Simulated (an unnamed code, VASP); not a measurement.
## BeBr2: VASP beside the unnamed code

The input POSCAR:

```
BeBr2
1.0
    0.0000000000      3.2781147653      3.2440338244
    3.2781147653      0.0000000000      3.2440338244
    3.2781147653      3.2781147653      0.0000000000
Be Br
1 2
Direct
    0.0000000000      0.0000000000      0.0000000000
    0.2500000000      0.2500000000      0.2500000000
    0.7500000000      0.7500000000      0.7500000000
```

INCAR.step1

```
PREC = Accurate ; ENCUT = 520
EDIFF = 1E-5 ; ISMEAR = -1
SIGMA = 0.02 ; LREAL = F
LASPH = T ; NELM = 100
ALGO = Normal ; ISIF = 2
LWAVE = T ; LCHARG = F
GGA = PE ; NBANDS = 15
```

INCAR.step2

```
PREC = Accurate ; ENCUT = 520
EDIFF = 1E-6 ; ISMEAR = -1
SIGMA = 0.02 ; LREAL = F
LASPH = T ; NELM = 100
ALGO = Normal ; ISIF = 2
LWAVE = F ; LCHARG = F
GGA = PE ; LHFCALC = T
HFSCREEN = 0.2079 ; PRECFOCK = Normal
ISTART = 1 ; NBANDS = 15
```

Contents of KPOINTS:

```
regular mesh
0
Gamma
  6 6 6
```

Input for the unnamed code:

```yaml
crystal:
  lattice:
    - [0.0, 3.2781147653, 3.2440338244]
    - [3.2781147653, 0.0, 3.2440338244]
    - [3.2781147653, 3.2781147653, 0.0]
  atoms:
    - { symbol: Be, position: [0.0, 0.0, 0.0] }
    - { symbol: Br, position: [0.25, 0.25, 0.25] }
    - { symbol: Br, position: [0.75, 0.75, 0.75] }
kpoints:
  mp_grid: { grid: [6, 6, 6] }
  band_path:
    path:
      - [0.0, 0.0, 0.0]
      - [0.5, 0.0, 0.5]
      - [0.625, 0.25, 0.625]
      - [0.375, 0.375, 0.75]
      - [0.5, 0.5, 0.5]
      - [0.5, 0.25, 0.75]
      - [0.5, 0.5, 0.0]
    npoints: 1
hamiltonian:
  xc: hse06
scf:
  occupations: { method: fermi_dirac, width: 0.02 }
  n_extra_bands: 4
output:
  forces: true
  stress: true
  eigenvalues: true
```

Change from the starting cell: epitaxial xy strain +1.2%.

Alike in both runs: task single point; functional HSE06; k mesh 6 × 6 × 6; occupations fermi-dirac, width 0.02 eV; no spin polarisation.

|  | VASP | unnamed code |
| --- | --- | --- |
| version | VASP 6.6.1 | unnamed code |
| potentials or method | VASP PAW PBE potentials, release 64 (Be, Br) | plane waves, PAW |
| plane-wave cutoff (eV) | 520 | 420 |
| valence electrons in the cell | 16 | 16 |

|  | VASP | unnamed code | unnamed code less VASP |
| --- | --- | --- | --- |
| gap on the k mesh at the Fermi level (eV) | 0.94 | 0.95 | +0.007 |
| pressure (GPa) | -2.2 | -2.1 | +0.09 |
| traceless stress, the component that is largest in VASP (GPa) | 1.22 | 1.22 | +0.003 |

The unnamed code's warnings: stress exchange threshold loose, stress scf threshold loose.

Time and hardware:

|  | VASP | unnamed code |
| --- | --- | --- |
| wall time | not given | 103 s |
| run on | 1 core | 4 threads |
| processor | AMD EPYC 9R45 (Zen 5) | not recorded |
| launch command | `mpirun -np 1 vasp_std > vasp.out` | `dft run input.yaml --threads 4 --pin off --max-ram 3686MiB --backend cpu --events-out ev --progress --plain --runs-dir out` |

Each run was timed once on a shared host, so it is rough. A time includes anything else that the run computed. The unnamed code was a development build. These times show the scale of the cost.
